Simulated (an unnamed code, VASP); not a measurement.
Two plane-wave programs on SiC3

File INCAR:

```
ALGO = Normal
EDIFF = 1E-6
EDIFFG = -0.01
ENCUT = 600
GGA = PE
IBRION = 2
ISIF = 3
ISMEAR = 0
LASPH = T
LCHARG = F
LREAL = F
LWAVE = F
NELM = 100
NSW = 100
PREC = Accurate
SIGMA = 0.1
```

KPOINTS

```
k-points
0
Gamma
  14 14 14
```

File POSCAR:

```
SiC3
1.0
    3.5756969826      0.0000000000      0.0000000000
    0.0000000000      3.5756969826      0.0000000000
    0.0000000000      0.0000000000      3.4043470061
Si C
1 3
Direct
    0.0000000000      0.0000000000      0.5000000000
    0.0000000000      0.0000000000      0.0000000000
    0.5000000000      0.5000000000      0.6987638000
    0.5000000000      0.5000000000      0.3012362000
```

Input for the unnamed code:

```yaml
crystal:
  lattice:
    - [3.5756969826, 0.0, 0.0]
    - [0.0, 3.5756969826, 0.0]
    - [0.0, 0.0, 3.4043470061]
  atoms:
    - { symbol: Si, position: [0.0, 0.0, 0.5] }
    - { symbol: C, position: [0.0, 0.0, 0.0] }
    - { symbol: C, position: [0.5, 0.5, 0.6987638] }
    - { symbol: C, position: [0.5, 0.5, 0.3012362] }
basis:
  ecutwfc: 420
kpoints:
  mp_grid: { grid: [14, 14, 14] }
hamiltonian:
  xc: pbe
scf:
  occupations: { method: gaussian, width: 0.1 }
output:
  forces: true
  stress: true
  eigenvalues: true
  write_density: true
  write_potential: true
  elf: true
  volumetric_format: npy
relax:
  adjacent_minimum: "off"
  f_tol: 0.01
  max_steps: 80
  cell: { stress_tol: 0.05 }
```

Alike in both runs: task relaxation of cell and atoms; functional PBE; k mesh 14 × 14 × 14; occupations gaussian, width 0.1 eV; no spin polarisation.

|  | VASP | unnamed code |
| --- | --- | --- |
| version | VASP 6.6.1 | unnamed code |
| potentials or method | VASP PAW PBE potentials, release 64 (Si, C), cutoff 600 eV | scalar-relativistic, plane waves, PAW |
| valence electrons in the cell | 16 | 16 |

```csv
,VASP,unnamed code,unnamed code less VASP
"gap on the k mesh at the Fermi level, each at its own relaxed structure (eV)",1.04,1.14,+0.100
relaxed volume (Å³/atom),16.67,24.05,+7.373
relaxed cell length with the largest relative difference (Å),4.672,5.610,+0.9380
```

One of these differences is far larger than is usual between the two programs; its cause wasn't traced.

Noted on VASP's run: the volume moved by over 15 %.

How long it took:

- unnamed code: 8.2 min of wall time on 1 thread of an Intel Xeon at 2.7 GHz, started by `dft run input.yaml --threads 1 --pin off --max-ram 2560MiB --backend cpu --events-out ev --progress --plain --runs-dir out`.

Each run was timed once on a shared host, so it is rough. The unnamed code's time covers its whole relaxation, of 32 steps. The unnamed code was a development build.
